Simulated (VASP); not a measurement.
The system is Sr4Bi.

```
Sr Bi
1.0
     5.67557    0.00000    0.00000
     0.00000    5.67557    0.00000
     0.00000    0.00000    5.67557
Sr Bi
4 1
Direct
  0.00000 0.50000 0.50000
  0.50000 0.00000 0.50000
  0.50000 0.50000 0.00000
  0.50000 0.50000 0.50000
  0.00000 0.00000 0.00000
```

The cell was generated, and may not be a known phase.

| Property | Result |
| --- | --- |
| Program | VASP 6.6.1 |
| Task | relaxation of cell and atoms |
| Functional | PBE |
| Potentials or basis | VASP PAW PBE potentials, release 64 (Sr_sv, Bi_d) |
| Cutoff | 500 eV |
| k mesh | 3 × 3 × 3 |
| Occupations | gaussian, width 0.2 eV |
| Spin | no spin polarisation |

At the start: pressure 5.1 GPa; volume 36.56 Å³/atom.

Problem. Where does the relaxation end?

Solution. Over 5 steps the energy falls by 219.9 meV/atom and the volume is 57.72 Å³/atom (+57.9 %); space group Pm-3m (No. 221, to 0.1 Å) before and after.

The path:
```
step  energy change (eV)  largest force (eV/Å)  pressure (GPa)  volume (Å³)
   1              0.0000                0.0000            5.07       182.82
   2             -0.6901                0.0000            2.23       215.19
   3             -1.0294                0.0000            0.74       253.99
   4             -0.9389                0.0000           -0.80       345.06
   5             -1.0997                0.0000           -0.04       288.62
```

Final structure:
```yaml
crystal:
  lattice:
    - [6.60860, 0.00000, 0.00000]
    - [0.00000, 6.60860, 0.00000]
    - [0.00000, 0.00000, 6.60860]
  atoms:
    - { symbol: Sr, position: [0.00000, 0.50000, 0.50000] }
    - { symbol: Sr, position: [0.50000, 0.00000, 0.50000] }
    - { symbol: Sr, position: [0.50000, 0.50000, 0.00000] }
    - { symbol: Sr, position: [0.50000, 0.50000, 0.50000] }
    - { symbol: Bi, position: [0.00000, 0.00000, 0.00000] }
```

Caveat: the k points lie up to 0.32 Å⁻¹ apart in the final cell, too coarse for converged energies and pressures of a metal; the volume moved by over 15 % at a fixed basis, so the end points are rough.

The PBE cell relaxation behind this (5 atoms in its input) took 3.6 min (wall time) on one MPI rank of Intel Xeon 8481C. Command: `mpirun -np 1 vasp_std > vasp.out`. The host was shared, so the time is rough.
